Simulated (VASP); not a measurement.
Write the native input for VASP 6.6.1 that does the following.

| Property | Result |
| --- | --- |
| Task | single point |
| Functional | PBE |
| Potentials or basis | VASP PAW PBE potentials, release 64 (Na_pv, Cl) |
| Cutoff | 500 eV |
| k mesh | 6 × 6 × 6 |
| Occupations | methfessel-paxton, width 0.2 eV |
| Spin | no spin polarisation |
| Dipole correction | no |
| Further INCAR settings | ALGO = Normal; EDIFF = 1e-06; NBANDS = 14 |

The structure of NaCl lies in POSCAR:

```
NaCl
1.0
    0.0000000000      2.8026988303      2.8026988303
    2.8026988303      0.0000000000      2.8026988303
    2.8026988303      2.8026988303      0.0000000000
Na Cl
1 1
Direct
    0.0000000000      0.0000000000      0.0000000000
    0.5000000000      0.5000000000      0.5000000000
```

The input as run:

INCAR

```
SYSTEM = NaCl
ALGO = Normal ; EDIFF = 1E-6
ENCUT = 500 ; GGA = PE
GGA_COMPAT = .False. ; ISIF = 2
ISMEAR = 1 ; LASPH = .True.
LCHARG = .False. ; LREAL = .False.
LWAVE = .False. ; NBANDS = 14
NELM = 120 ; PREC = Accurate
SIGMA = 0.2
```

KPOINTS

```
k-points
0
Gamma
  6 6 6
  0 0 0
```

Potentials or basis: VASP PAW PBE potentials, release 64 (Na_pv, Cl).

Run with:

```console
$ cat potpaw_PBE.64/Na_pv/POTCAR potpaw_PBE.64/Cl/POTCAR > POTCAR
$ mpirun -np 1 vasp_std > vasp.out
```

Results of the run:

```yaml
Pressure: 1.2 GPa
Band_gap_on_the_k_mesh: 5.18 eV
```

It took 10 s on 1 thread of Intel Xeon 8481C, with other jobs on the host, peak memory 0.16 GiB.
